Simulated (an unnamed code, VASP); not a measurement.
# Mg2BeS3 in VASP and in the unnamed code

```
Mg Be S
1.0
     4.23719    0.00000    0.00000
    -2.11860    3.66952    0.00000
     0.00000    0.00000    6.71114
Mg Be S
2 1 3
Direct
  0.33333 0.66667 0.27141
  0.33333 0.66667 0.72859
  0.66667 0.33333 0.00000
  0.66667 0.33333 0.50000
  0.00000 0.00000 0.00000
  0.00000 0.00000 0.50000
```

Change from the starting cell: species swapped into the Sr2Si3Ni type (P-6m2, No. 187).

Alike in both runs: task relaxation of cell and atoms; functional PBE; k mesh 12 × 12 × 6; occupations gaussian, width 0.1 eV; no spin polarisation.

```csv
,VASP,unnamed code
version,VASP 6.6.1,unnamed code
potentials or method,"VASP PAW PBE potentials, release 64 (Mg, Be, S)","scalar-relativistic, plane waves, PAW"
plane-wave cutoff (eV),600,420
valence electrons in the cell,24,40
```

VASP gave:

```
gap on the k mesh at the Fermi level, each at its own relaxed structure (eV)  : none
relaxed volume (Å³/atom)                                                      : 17.34
relaxed length of the cell vector where the two differ most in proportion (Å) : 4.235
```

Q: Estimate the unnamed code's values.

A: gap on the k mesh at the Fermi level, each at its own relaxed structure (eV): none; relaxed volume (Å³/atom): 17.41; relaxed length of the cell vector where the two differ most in proportion (Å): 4.241.

A gap of «none» marks a metal or a gap that the smearing closes. VASP's potentials hold 24 valence electrons a cell and the unnamed code's 40, so a difference there can come from the potentials and not from the codes.

Cost of the runs:

- unnamed code: 84 s of wall time on 1 thread of an Arm Neoverse V1, started by `dft run input.yaml --threads 1 --pin off --max-ram 2560MiB --backend cpu --events-out ev --progress --plain --runs-dir out`.

Each time is that of a single run on a host shared with other jobs, which can slow it. The unnamed code's time covers its whole relaxation, of 4 steps. The unnamed code was a development build. These times show the scale of the cost.
